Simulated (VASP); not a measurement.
# BPF2 in VASP: single point with PBE+D3(BJ)

Aim: the single point of BPF2 with PBE+D3(BJ).

All numbers are computed with VASP 6.6.1; they aren't measurements. Logs are shortened: lines on timing, memory, paths and dates and some standing lists are left out, and cuts for length are marked.

## 1. The cell of the first run

The cell holds a slab with vacuum, 4 atoms: a = 3.280 Å, b = 3.280 Å, c = 32.000 Å, α = 90.00°, β = 90.00°, γ = 120.00°.

## 2. Single point, PBE+D3(BJ)

Input file INCAR:

```
PREC = Accurate ; ENCUT = 1010
EDIFF = 1E-6 ; ISMEAR = 0
SIGMA = 0.02 ; LREAL = F
LASPH = T ; NELM = 120
ALGO = Normal ; ISIF = 2
LWAVE = F ; LCHARG = F
LDIPOL = T ; IDIPOL = 3
DIPOL = 0.5 0.5 0.498 ; GGA = PE
IVDW = 12 ; NBANDS = 19
GGA_COMPAT = F ; NELMDL = -8
```

Input file KPOINTS:

```
regular mesh
0
Gamma
  9 9 1
```

Input file POSCAR:

```
BPF2
1.0
    3.2795672640      0.0000000000      0.0000000000
   -1.6397836320      2.8401885641      0.0000000000
    0.0000000000      0.0000000000     32.0000000000
B P F
1 1 2
Direct
    0.3333333333      0.6666666667      0.5097201517
    0.6666666667      0.3333333333      0.4901146376
    0.3333333333      0.6666666667      0.5530264581
    0.6666666667      0.3333333333      0.4399512526
```

Potentials or basis: VASP PAW PBE potentials, release 64 (B_h, P, F_h).

The run is started by

```bash
$ cat potpaw_PBE.64/B_h/POTCAR potpaw_PBE.64/P/POTCAR potpaw_PBE.64/F_h/POTCAR > POTCAR
$ mpirun -np 1 vasp_std > vasp.out
```

OUTCAR:

```text
PREC = Accurate
   ENCUT = 1010
   EDIFF = 1E-6
   ISMEAR = 0
   LREAL = F
   LASPH = T
   NELM = 120
   ISIF = 2
   GGA = PE
   IVDW = 12
   NELMDL = -8
 IVDW          = 12

 ion  position               nearest neighbor table
   1  0.333  0.667  0.510-   3 1.39   2 1.99   2 1.99   2 1.99
   2  0.667  0.333  0.490-   4 1.61   1 1.99   1 1.99   1 1.99
   3  0.333  0.667  0.553-   1 1.39
   4  0.667  0.333  0.440-   2 1.61

  LATTYP: Found a hexagonal cell.
 ALAT       =     3.2795672640
 C/A-ratio  =     9.7573848694

  Lattice vectors:

 A1 = (   3.2795672640,   0.0000000000,   0.0000000000)
 A2 = (  -1.6397836320,   2.8401885641,   0.0000000000)
 A3 = (   0.0000000000,   0.0000000000,  32.0000000000)

Analysis of symmetry for initial positions (statically):
=====================================================================
 Subroutine PRICEL returns:
 Original cell was already a primitive cell.

 Routine SETGRP: Setting up the symmetry group for a
 hexagonal supercell.

 Subroutine GETGRP returns: Found  6 space group operations
 (whereof  6 operations were pure point group operations)
 out of a pool of 24 trial point group operations.

The static configuration has the point symmetry C_3v.

Analysis of symmetry for dynamics (positions and initial velocities):
=====================================================================
 Subroutine PRICEL returns:
 Original cell was already a primitive cell.

 Routine SETGRP: Setting up the symmetry group for a
 hexagonal supercell.

 Subroutine GETGRP returns: Found  6 space group operations
 (whereof  6 operations were pure point group operations)
 out of a pool of 24 trial point group operations.

The dynamic configuration has the point symmetry C_3v.

 Subroutine INISYM returns: Found  6 space group operations
 (whereof  6 operations are pure point group operations),
 and found     1 'primitive' translations

----------------------------------------------------------------------------------------

                                     Primitive cell

  volume of cell :     298.0669

  direct lattice vectors                    reciprocal lattice vectors
     3.279567264  0.000000000  0.000000000     0.304918277  0.176044649  0.000000000
    -1.639783632  2.840188564  0.000000000     0.000000000  0.352089299  0.000000000
     0.000000000  0.000000000 32.000000000     0.000000000  0.000000000  0.031250000

  length of vectors
[... 81 lines left out ...]
   POTIM  = 0.5000    time-step for ionic-motion
   TEBEG  =    0.0;   TEEND  =   0.0 temperature during run
   PSTRESS=    0.0 pullay stress
   NELECT =      22.0000    total number of electrons
   NUPDOWN=      -1.0000    fix difference up-down
   EMIN   =  10.00;   EMAX   =-10.00  energy-range for DOS
   EFERMI =   0.00;   METHOD = LEGACY
   ISMEAR =     0;   SIGMA  =   0.02  broadening in eV -4-tet -1-fermi 0-gaus
   EFERMI_NEDOS =   21; number of points for ismear=-14 and -15
   IALGO  =     38    algorithm
   IMIX   =      4    mixing-type and parameters
     AMIX     =   0.40;   BMIX     =  1.00
     AMIX_MAG =   1.60;   BMIX_MAG =  1.00
  volume/ion in A,a.u.               =      74.52       502.86
  Fermi-wavevector in a.u.,A,eV,Ry     =   0.686717  1.297707  6.416239  0.471580
  Thomas-Fermi vector in A             =   1.767025
   LORBIT       =      0    0 simple, 1 ext, 2 COOP (PROOUT), +10 PAW based schemes
   GGA     = PE    functional components
   LHFCALC =     F    Hartree Fock is set to
   AEXX    =    0.0000 exact exchange contribution
   IVDW    =    12    specifies the selected vdW correction
   LEPSILON=     F    determine dielectric tensor
   LRPA    =     F    only Hartree local field effects (RPA)
 non-spin polarized calculation
 Gauss-broadening in eV      SIGMA  =   0.02
  energy-cutoff  :     1010.00
  volume of cell :      298.07
 maximum number of plane-waves:     21843
 NGX is ok and might be reduce to    36
   NGX = 17   NGY = 17   NGZ =165

 dipolmoment           0.000000      0.000000     -0.000008 electrons x Angstroem

 number of electron      22.0000005 magnetization

 dipolmoment           0.000000      0.000000      0.057911 electrons x Angstroem

 Free energy of the ion-electron system (eV)
  ---------------------------------------------------
  ext. energy  EPLUGINS =         0.00000000
  ---------------------------------------------------
  free energy    TOTEN  =       -22.23562717 eV

  energy without entropy =      -22.23562717  energy(sigma->0) =      -22.23562717

 E-fermi :  -4.9183     XC(G=0):  -1.8918

 val. band max:       -5.0632967921   @ k =   0.0000   0.0000   0.0000
 cond. band min:      -4.1420359732   @ k =   0.0000   0.0000   0.0000
 fundamental gap:      0.9212608189
 Fermi energy:        -4.9182713690

 k-point     1 :       0.0000    0.0000    0.0000
  band No.  band energies     occupation
      1     -30.6392      2.00000
      2     -29.3099      2.00000
      3     -18.0988      2.00000
      4     -13.1952      2.00000
      5     -11.2337      2.00000
      6     -10.6584      2.00000
[... 241 lines left out ...]
      6     -12.2100      2.00000
[... 11 lines left out ...]
     18       6.3137      0.00000
     19       6.3560      0.00000

------------------------ aborting loop because EDIFF is reached ----------------------------------------

 vacuum level on the upper side and lower side of the slab       (xc-potential included)         0.549        -0.563

 Edisp (eV)   -0.39445

 E8    (eV) :    -0.1408

  FORCE on cell =-STRESS in cart. coord.  units (eV):
  Direction    XX          YY          ZZ          XY          YZ          ZX
  --------------------------------------------------------------------------------------
  -------------------------------------------------------------------------------------
  Total      -0.04737    -0.04737    -0.15437     0.00000     0.00000    -0.00000
  in kB      -0.25460    -0.25460    -0.82978     0.00000     0.00000    -0.00000
  external pressure =       -0.45 kB  Pullay stress =        0.00 kB

 VOLUME and BASIS-vectors are now :
 -----------------------------------------------------------------------------
  energy-cutoff  :     1010.00
  volume of cell :      298.07
      direct lattice vectors                 reciprocal lattice vectors
     3.279567264  0.000000000  0.000000000     0.304918277  0.176044649  0.000000000
    -1.639783632  2.840188564  0.000000000     0.000000000  0.352089299  0.000000000
     0.000000000  0.000000000 32.000000000     0.000000000  0.000000000  0.031250000

 POSITION                                       TOTAL-FORCE (eV/Angst)
 -----------------------------------------------------------------------------------
     -0.00000      1.89346     16.31104         0.000000      0.000000      0.000079
      1.63978      0.94673     15.68367         0.000000      0.000000     -0.092435
     -0.00000      1.89346     17.69685        -0.000000      0.000000      0.006251
      1.63978      0.94673     14.07844         0.000000      0.000000      0.086105
 -----------------------------------------------------------------------------------
    total drift:                               -0.000000     -0.000000     -0.000027

  FREE ENERGIE OF THE ION-ELECTRON SYSTEM (eV)
  ---------------------------------------------------
  free  energy   TOTEN  =       -22.6300798149 eV

  energy  without entropy=      -22.6300798149  energy(sigma->0) =      -22.63007981

 vacuum level on the upper side and lower side of the slab         2.249         1.125
```

OSZICAR:

```text
N       E                     dE             d eps       ncg     rms          rms(c)
DAV:   1     0.292027719124E+03    0.29203E+03   -0.10236E+04   464   0.138E+03
DAV:   2     0.621864617286E+02   -0.22984E+03   -0.21157E+03   787   0.207E+02
DAV:   3    -0.188901511251E+02   -0.81077E+02   -0.79549E+02   606   0.146E+02
[... 17 lines left out ...]
DAV:  21    -0.222356200978E+02   -0.12584E-04   -0.52917E-07   476   0.476E-03    0.949E-04
DAV:  22    -0.222356239024E+02   -0.38046E-05   -0.12973E-07   489   0.284E-03    0.411E-04
DAV:  23    -0.222356253721E+02   -0.14698E-05   -0.35806E-08   452   0.149E-03    0.182E-04
DAV:  24    -0.222356268664E+02   -0.14943E-05   -0.25513E-08   453   0.110E-03    0.113E-04
DAV:  25    -0.222356271719E+02   -0.30552E-06    0.50092E-09   452   0.593E-04
   1 F= -.22630080E+02 E0= -.22630080E+02  d E =-.406773E-26
```

It took 6.4 min on 1 thread of Intel Xeon Platinum 8259CL at 2.50GHz (Skylake/Cascade Lake), shared host; peak memory 0.89 GiB.

What came out:

```yaml
Free_energy: -22.6301 eV
Largest_force: 0.092 eV/Å
Band_gap_on_the_k_mesh: 0.92 eV
Dispersion_energy_per_atom: -0.099 eV
```

Forces in eV/Å, atoms in the order of the input:
```
B    0.000  0.000  0.000
P    0.000  0.000 -0.092
F    0.000  0.000  0.006
F    0.000  0.000  0.086
```

Levels at points of the mesh, in eV from the valence-band top:
```
           k point  band 7  band 8  band 9  band 10  band 11  band 12  band 13  band 14  band 15  band 16
(0.00, 0.00, 0.00)   -5.60   -4.52   -4.52     0.00     0.00     0.92     4.81     4.81     5.61     6.33
```
